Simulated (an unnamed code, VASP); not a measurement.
# Mg5CdO6 in VASP and in the unnamed code

```xyz
12
Lattice="3.0966 0.0000 0.0000 0.0000 3.0966 0.0000 0.0000 0.0000 13.1209" Properties=species:S:1:pos:R:3 pbc="T T T"
Mg    0.0000    0.0000    0.0000
Mg    1.5483    1.5483    2.0831
Mg    0.0000    0.0000    4.1991
Mg    0.0000    0.0000    8.9218
Mg    1.5483    1.5483   11.0377
Cd    1.5483    1.5483    6.5604
O     0.0000    0.0000    2.0911
O     1.5483    1.5483    4.1617
O     0.0000    0.0000    6.5604
O     1.5483    1.5483    8.9592
O     0.0000    0.0000   11.0298
O     1.5483    1.5483    0.0000
```

Alike in both runs: functional PBE; k mesh 10 × 10 × 2; occupations gaussian, width 0.02 eV; no spin polarisation.

The unnamed code relaxed the structure, and its values are those at the end. VASP's run is a single point on that final structure, the one shown.

|  | VASP | unnamed code |
| --- | --- | --- |
| version | VASP 6.6.1 | unnamed code |
| potentials or method | VASP PAW PBE potentials, release 64 (Mg, Cd, O) | scalar-relativistic, plane waves, PAW |
| plane-wave cutoff (eV) | 520 | 420 |
| valence electrons in the cell | 58 | 106 |

```tsv
	VASP	unnamed code	unnamed code less VASP
gap on the k mesh at the Fermi level (eV)	1.40	1.41	+0.015
least direct gap on the mesh (eV)	2.75	2.78	+0.029
pressure (GPa)	-0.1	0.0	+0.07
rms of the force components (eV/Å)	0.008	0.002	-0.0064
```

With one functional, cell and mesh, what is left measures potentials, basis and numerics. VASP's potentials hold 58 valence electrons a cell and the unnamed code's 106, so a difference there can come from the potentials and not from the codes.

Run times:

|  | VASP | unnamed code |
| --- | --- | --- |
| wall time | not given | 12 s |
| run on | 1 core | 4 threads |
| processor | AMD EPYC 9R45 (Zen 5) | Intel Xeon Platinum 8259CL (Skylake/Cascade Lake) |
| launch command | `mpirun -np 1 vasp_std > vasp.out` | `dft run input.yaml --threads 4 --pin off --max-ram 8192MiB --backend cpu --events-out ev --progress --plain --runs-dir out` |

Each run was timed once on a host shared with other jobs, which can slow it. The unnamed code's time covers its whole relaxation, of 2 steps. The unnamed code was a development build.
